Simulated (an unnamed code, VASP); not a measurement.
## One calculation of In4Ru, two programs

```
In Ru
1.0
     4.59691    0.00000    0.00000
    -2.29846    3.98104    0.00000
     0.00000    0.00000    6.54676
In Ru
4 1
Direct
  0.50000 0.00000 0.00000
  0.00000 0.50000 0.00000
  0.50000 0.50000 0.00000
  0.00000 0.00000 0.00000
  0.00000 0.00000 0.50000
```

Alike in both runs: task relaxation of cell and atoms; functional PBE; k mesh 4 × 4 × 3; occupations gaussian, width 0.2 eV; no spin polarisation.

|  | VASP | unnamed code |
| --- | --- | --- |
| version | VASP 6.6.1 | unnamed code |
| potentials or method | VASP PAW PBE potentials, release 64 (In_d, Ru_pv), cutoff 600 eV | scalar-relativistic, plane waves, PAW |
| valence electrons in the cell | 66 | 68 |

|  | VASP | unnamed code | unnamed code less VASP |
| --- | --- | --- | --- |
| gap on the k mesh at the Fermi level, each at its own relaxed structure (eV) | none | none | - |
| relaxed volume (Å³/atom) | 34.69 | 34.40 | -0.291 |
| relaxed cell length with the largest relative difference (Å) | 6.307 | 6.273 | -0.0340 |

A gap of «none» marks a metal or a gap that the smearing closes. VASP's potentials hold 66 valence electrons a cell and the unnamed code's 68, so a difference there can come from the potentials and not from the codes.

The k mesh is coarse, so the values compare programs but aren't converged. Noted on VASP's run: the volume moved by over 15 %.

Run times:

|  | VASP | unnamed code |
| --- | --- | --- |
| wall time | not given | 34 s |
| run on | 1 core | 1 thread |
| processor | Intel Xeon 6975P-C (Granite Rapids) | Intel Xeon Platinum 8488C (Sapphire Rapids) |
| launch command | `mpirun -np 1 vasp_std > vasp.out` | `dft run input.yaml --threads 1 --pin off --max-ram 2560MiB --backend cpu --events-out ev --progress --plain --runs-dir out` |

Each time is that of a single run on a shared host, so it is rough. The unnamed code's time covers its whole relaxation, of 15 steps. The unnamed code was a development build.
